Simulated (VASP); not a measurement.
# Ni (P6/mmm) in VASP: further runs, part 2 of 2

VASP 6.6.1. Earlier steps stand in the parts before.

## 4. Single point, PBE (11.95 Å³/atom)

This run uses another cell than the first one, of 11.95 Å³/atom.

INCAR reads:

```
ALGO = Normal
EDIFF = 1E-6
ENCUT = 520
GGA = PE
ISIF = 2
ISMEAR = -1
LASPH = True
LCHARG = False
LREAL = False
LWAVE = False
NBANDS = 22
NELM = 100
PREC = Accurate
SIGMA = 0.1
```

KPOINTS reads:

```
k-points
0
Gamma
  12 12 17
```

POSCAR reads:

```
Ni
1.0
    4.0976482893      0.0000000000      0.0000000000
   -2.0488241447      3.5486675143      0.0000000000
    0.0000000000      0.0000000000      2.4651872264
Ni
3
Direct
    0.0000000000      1.0000000000      1.0000000000
    0.3333333333      0.6666666667      0.5000000000
    0.6666666667      0.3333333333      0.5000000000
```

The run is started by

```
> cat potpaw_PBE.64/Ni/POTCAR > POTCAR
> mpirun -np 1 vasp_std > vasp.out
```

Run time: 46 s. Hardware: 1 thread of AMD EPYC 9R45 (Zen 5), shared host; peak memory 0.19 GiB.

Results (log left out):

| Quantity | Value |
| --- | --- |
| Free energy | -15.9615 eV |
| Pressure | -12.0 GPa |
| Band gap on the k mesh | zero (bands 15 and 16 overlap by 0.52 eV) |

Stress tensor (GPa, compression positive):
```
-12.12   0.00   0.00
  0.00 -12.12   0.00
  0.00   0.00 -11.81
```

Levels at points of the mesh, in eV from the Fermi level:
```tsv
k point	band 12	band 13	band 14	band 15	band 16	band 17	band 18	band 19	band 20	band 21
(0.00, 0.00, 0.00)	-0.92	-0.87	-0.87	0.05	0.05	5.92	5.92	5.93	5.93	7.78
(0.50, 0.00, 0.00)	-0.38	-0.22	-0.20	-0.19	-0.11	0.08	0.33	5.88	14.88	14.90
```

Caveat: the cell stands under tension; the run has no spin polarisation.

## 5. Single point, PBE (12.39 Å³/atom)

This run uses another cell than the first one, of 12.39 Å³/atom.

INCAR reads:

```
  PREC = Accurate
  ENCUT = 520
  EDIFF = 1E-6
  ISMEAR = -1
  SIGMA = 0.1
  LREAL = F
  LASPH = T
  NELM = 60
  ALGO = Normal
  ISIF = 2
  LWAVE = F
  LCHARG = F
  GGA = PE
  NBANDS = 22
```

KPOINTS reads:

```
Automatic mesh
0
Gamma
  12 12 17
```

POSCAR reads:

```
Ni
1.0
    4.1476245353      0.0000000000      0.0000000000
   -2.0738122677      3.5919482129      0.0000000000
    0.0000000000      0.0000000000      2.4952534484
Ni
3
Direct
    0.0000000000      1.0000000000      1.0000000000
    0.3333333333      0.6666666667      0.5000000000
    0.6666666667      0.3333333333      0.5000000000
```

Potentials or basis: VASP PAW PBE potentials, release 64 (Ni).

The run is started by

```
> cat potpaw_PBE.64/Ni/POTCAR > POTCAR
> mpirun -np 1 vasp_std > vasp.out
```

OUTCAR:

```text
PREC = Accurate
   ENCUT = 520
   EDIFF = 1E-6
   ISMEAR = -1
   LREAL = F
   LASPH = T
   NELM = 60
   ISIF = 2
   GGA = PE

 ion  position               nearest neighbor table
   1  0.000  0.000  0.000-   2 2.70   3 2.70   2 2.70   3 2.70   2 2.70   2 2.70   3 2.70   3 2.70
                             3 2.70   3 2.70   2 2.70   2 2.70
   2  0.333  0.667  0.500-   3 2.39   3 2.39   3 2.39   1 2.70   1 2.70   1 2.70   1 2.70   1 2.70
                             1 2.70
   3  0.667  0.333  0.500-   2 2.39   2 2.39   2 2.39   1 2.70   1 2.70   1 2.70   1 2.70   1 2.70
                             1 2.70

  LATTYP: Found a hexagonal cell.
 ALAT       =     4.1476245353
 C/A-ratio  =     0.6016102536

  Lattice vectors:

 A1 = (   4.1476245353,   0.0000000000,   0.0000000000)
 A2 = (  -2.0738122677,   3.5919482129,   0.0000000000)
 A3 = (   0.0000000000,   0.0000000000,   2.4952534484)

Analysis of symmetry for initial positions (statically):
=====================================================================
 Subroutine PRICEL returns:
 Original cell was already a primitive cell.

 Routine SETGRP: Setting up the symmetry group for a
[... 168 lines left out ...]
  energy without entropy =      -15.55682753  energy(sigma->0) =      -15.70028060

 E-fermi :   7.5010     XC(G=0): -12.4937

 val. band max:        7.4999228858   @ k =   0.4167  -0.0000   0.4118
 cond. band min:       7.5017936049   @ k =   0.0833   0.0833   0.0588
 fundamental gap:      0.0018707191
 Fermi energy:         7.5009842011

 k-point     1 :       0.0000    0.0000    0.0000
  band No.  band energies     occupation
      1      -0.4938      2.00000
      2       4.2911      2.00000
      3       5.2328      2.00000
      4       5.2328      2.00000
      5       5.2590      2.00000
      6       5.2590      2.00000
[... 589 lines left out ...]
     21      19.1442      0.00000
     22      22.2271      0.00000

 [... further k-points ...]

------------------------ aborting loop because EDIFF is reached ----------------------------------------

  FORCE on cell =-STRESS in cart. coord.  units (eV):
  Direction    XX          YY          ZZ          XY          YZ          ZX
  --------------------------------------------------------------------------------------
  -------------------------------------------------------------------------------------
  Total       -3.7906792     -3.7906792     -3.6744232      0.0000000      0.0000000     -0.0000000
  in kB     -163.3741885   -163.3741885   -158.3636824      0.0000000      0.0000000     -0.0000000
  external PRESSURE =    -161.7040198 kB  Pullay stress =       0.0000000 kB

 VOLUME and BASIS-vectors are now :
 -----------------------------------------------------------------------------
  energy-cutoff  :      520.00
  volume of cell :       37.17
      direct lattice vectors                 reciprocal lattice vectors
     4.147624535  0.000000000  0.000000000     0.241101862  0.139200225  0.000000000
    -2.073812268  3.591948213  0.000000000     0.000000000  0.278400450  0.000000000
     0.000000000  0.000000000  2.495253448     0.000000000  0.000000000  0.400760893

 POSITION                                       TOTAL-FORCE (eV/Angst)
 -----------------------------------------------------------------------------------
      0.00000      0.00000      0.00000        -0.000000      0.000000      0.000000
     -0.00000      2.39463      1.24763         0.000000      0.000000      0.000000
      2.07381      1.19732      1.24763        -0.000000     -0.000000     -0.000000
 -----------------------------------------------------------------------------------
    total drift:                               -0.000000      0.000000     -0.000000

  FREE ENERGIE OF THE ION-ELECTRON SYSTEM (eV)
  ---------------------------------------------------
  free  energy   TOTEN  =       -15.8437336719 eV

  energy  without entropy=      -15.5568275284  energy(sigma->0) =      -15.70028060
```

OSZICAR:

```text
N       E                     dE             d eps       ncg     rms          rms(c)
DAV:   1     0.170205591599E+03    0.17021E+03   -0.13721E+04  7652   0.189E+03
DAV:   2    -0.113707851062E+02   -0.18158E+03   -0.17228E+03  7536   0.315E+02
DAV:   3    -0.186880444807E+02   -0.73173E+01   -0.69479E+01  8166   0.886E+01
DAV:   4    -0.187819573994E+02   -0.93913E-01   -0.93855E-01  9620   0.903E+00
DAV:   5    -0.187845218623E+02   -0.25645E-02   -0.25644E-02  8762   0.130E+00    0.151E+01
DAV:   6    -0.174222055721E+02    0.13623E+01   -0.26454E+01  8040   0.857E+01    0.134E+01
DAV:   7    -0.182448738752E+02   -0.82267E+00   -0.19313E+01  8922   0.867E+01    0.214E+01
DAV:   8    -0.158558270112E+02    0.23890E+01   -0.74184E+00  8816   0.458E+01    0.206E+00
DAV:   9    -0.158518825637E+02    0.39444E-02   -0.33512E-01  7968   0.730E+00    0.928E-01
DAV:  10    -0.158441334273E+02    0.77491E-02   -0.22161E-02  9244   0.239E+00    0.332E-01
DAV:  11    -0.158437623225E+02    0.37110E-03   -0.26643E-03  9852   0.923E-01    0.864E-02
DAV:  12    -0.158437371438E+02    0.25179E-04   -0.28363E-04 10226   0.264E-01    0.452E-02
DAV:  13    -0.158437353861E+02    0.17577E-05   -0.48034E-05  9384   0.119E-01    0.140E-02
DAV:  14    -0.158437342847E+02    0.11014E-05   -0.38422E-06  7842   0.262E-02    0.430E-03
DAV:  15    -0.158437336719E+02    0.61280E-06   -0.18903E-07  4626   0.615E-03
   1 F= -.15843734E+02 E0= -.15700281E+02  d E =-.286906E+00
```

It took 51 s on 1 thread of AMD EPYC 9R45 (Zen 5), shared host; peak memory 0.2 GiB.

What came out:

| Quantity | Value |
| --- | --- |
| Free energy | -15.8437 eV |
| Pressure | -16.2 GPa |
| Band gap on the k mesh | zero (bands 15 and 16 overlap by 0.49 eV) |

Levels at points of the mesh, in eV from the Fermi level:
| k point | band 14 | band 15 | band 16 | band 17 | band 18 | band 19 |
| --- | --- | --- | --- | --- | --- | --- |
| (0.00, 0.00, 0.00) | -0.82 | 0.04 | 0.04 | 5.78 | 5.78 | 5.78 |
| (0.50, 0.00, 0.00) | -0.20 | -0.18 | -0.11 | 0.07 | 0.39 | 5.64 |

Caveat: the cell stands under tension; the run has no spin polarisation.

## 6. Relaxation of cell and atoms, PBE

This run uses another cell than the first one, of 10.94 Å³/atom.

INCAR reads:

```
SYSTEM = Ni
PREC = Accurate
ENCUT = 600
EDIFF = 1E-6
ISMEAR = -1
SIGMA = 0.1
LREAL = .FALSE.
LASPH = .TRUE.
NELM = 60
ALGO = Normal
ISIF = 3
LWAVE = .FALSE.
LCHARG = .FALSE.
GGA = PE
IBRION = 2
NSW = 80
EDIFFG = -0.01
```

KPOINTS reads:

```
Automatic mesh
0
G
  9 9 13
  0 0 0
```

POSCAR reads:

```
Ni
1.0
    3.9540713024      0.0000000000      0.0000000000
   -1.9770356512      3.4243261962      0.0000000000
    0.0000000000      0.0000000000      2.4238457083
Ni
3
Direct
    0.0000000000      0.0000000000      0.0000000000
    0.3333333333      0.6666666667      0.5000000000
    0.6666666667      0.3333333333      0.5000000000
```

Potentials or basis: VASP PAW PBE potentials, release 64 (Ni).

The run is started by

```
> cat potpaw_PBE.64/Ni/POTCAR > POTCAR
> mpirun -np 1 vasp_std > vasp.out
```

It took 1.7 min on 1 thread of AMD EPYC 9R45 (Zen 5), shared host; peak memory 0.16 GiB.

It converged, with:

```
Free energy                           : -16.0659 eV
Relaxed volume                        : 11.05 Å³/atom
Relaxed cell                          : a = 3.993 Å, b = 3.993 Å, c = 2.402 Å, α = 90.00°, β = 90.00°, γ = 120.00°
Space group after relaxing (to 0.1 Å) : P6/mmm (No. 191)
Energy gained by relaxing             : 3.5 meV/atom
Ionic steps                           : 7
Pressure after relaxing               : 0.0 GPa
Band gap on the k mesh                : zero (bands 15 and 16 overlap by 0.55 eV)
```

Stress tensor (GPa, compression positive):
```
 0.07  0.00  0.00
 0.00  0.07  0.00
 0.00  0.00 -0.04
```

Step by step:
```
step  energy change (eV)  largest force (eV/Å)  pressure (GPa)  volume (Å³)
   1              0.0000                0.0000            2.25        32.82
   2             -0.0079                0.0000           -2.18        33.55
   3             -0.0095                0.0000           -1.21        33.33
   4             -0.0095                0.0000           -0.79        33.31
   5             -0.0095                0.0000           -0.85        33.32
   6             -0.0104                0.0000            0.39        33.11
   7             -0.0105                0.0000            0.03        33.16
```

Final structure:
```xyz
3
Lattice="3.9928 0.0000 0.0000 -1.9964 3.4578 0.0000 0.0000 0.0000 2.4018" Properties=species:S:1:pos:R:3 pbc="T T T"
Ni    0.0000    0.0000    0.0000
Ni    0.0000    2.3052    1.2009
Ni    1.9964    1.1526    1.2009
```

Levels at points of the mesh, in eV from the Fermi level:
| k point | band 12 | band 13 | band 14 | band 15 | band 16 | band 17 | band 18 | band 19 |
| --- | --- | --- | --- | --- | --- | --- | --- | --- |
| (0.00, 0.00, 0.00) | -1.03 | -0.97 | -0.97 | 0.06 | 0.06 | 6.25 | 6.25 | 6.27 |

Caveat: the run has no spin polarisation.

## 7. The runs side by side

```tsv
task	cell	k mesh	cutoff (eV)	gap on the mesh (eV)	pressure (GPa)
single point	a = 3.994, b = 3.994, c = 2.403 Å, angles 90.0, 90.0, 120.0°, 3 atoms	12 × 12 × 17	520	none	0.0
single point	a = 4.046, b = 4.046, c = 2.434 Å, angles 90.0, 90.0, 120.0°, 3 atoms	12 × 12 × 17	520	none	-6.7
single point	a = 4.098, b = 4.098, c = 2.465 Å, angles 90.0, 90.0, 120.0°, 3 atoms	12 × 12 × 17	520	none	-12.0
single point	a = 4.148, b = 4.148, c = 2.495 Å, angles 90.0, 90.0, 120.0°, 3 atoms	12 × 12 × 17	520	none	-16.2
relaxation of cell and atoms	relaxed from a = 3.954, b = 3.954, c = 2.424 Å, angles 90.0, 90.0, 120.0°, 3 atoms	9 × 9 × 13	600	none	0.0
```

Alike in all rows: level PBE; potentials or basis VASP PAW PBE potentials, release 64 (Ni); no spin polarisation; smearing fermi-dirac 0.1 eV.

Caveats: the run has no spin polarisation; the cell stands under tension (at least some runs).

Absolute energies hang on the potentials; compare differences alone.
